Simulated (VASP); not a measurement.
The system is BAs.

```
B As
1.0
     0.03126    2.38462    2.38462
     2.38462    0.03126    2.38462
     2.38462    2.38462    0.03126
B As
1 1
Direct
  0.00057 0.00057 0.00057
  0.24943 0.24943 0.24943
```

This cell differs from its parent crystal: epitaxial 111 strain -1.6%.

Base run:

```yaml
Program: VASP 6.6.1
Functional: r2SCAN
Potentials_or_basis: VASP PAW PBE potentials, release 64 (B, As)
Cutoff: 550 eV
k_mesh: 10 × 10 × 10
Occupations: gaussian, width 0.01 eV
Spin: no spin polarisation
```

Its results: band gap on the k mesh 1.27 eV (least direct gap 3.16 eV); pressure 4.7 GPa; largest force 0.004 eV/Å.

The run is repeated on the same cell with these changes: functional from r2SCAN to HSE06; cutoff from 550 eV to 420 eV; k mesh from 10 × 10 × 10 to 6 × 6 × 6. What comes out?

Band gap on the k mesh 1.86 eV (least direct gap 3.83 eV); pressure 3.3 GPa; largest force 0.007 eV/Å.

Several settings changed at once.

Caveats: the cell stands under pressure; the PAW data sets were made with another functional, which shifts forces and pressure a little.

A k mesh can miss the band edges.

Wall time of the runs with 2 atoms in the input: r2SCAN single point, 2 min; HSE06 single point, 10 min. They ran on one MPI rank of Intel Xeon Platinum 8488C (Sapphire Rapids). Launch command: `mpirun -np 1 vasp_std > vasp.out`. The times give a sense of scale, and aren't a controlled comparison. The hosts were shared with other jobs, which can slow a run.
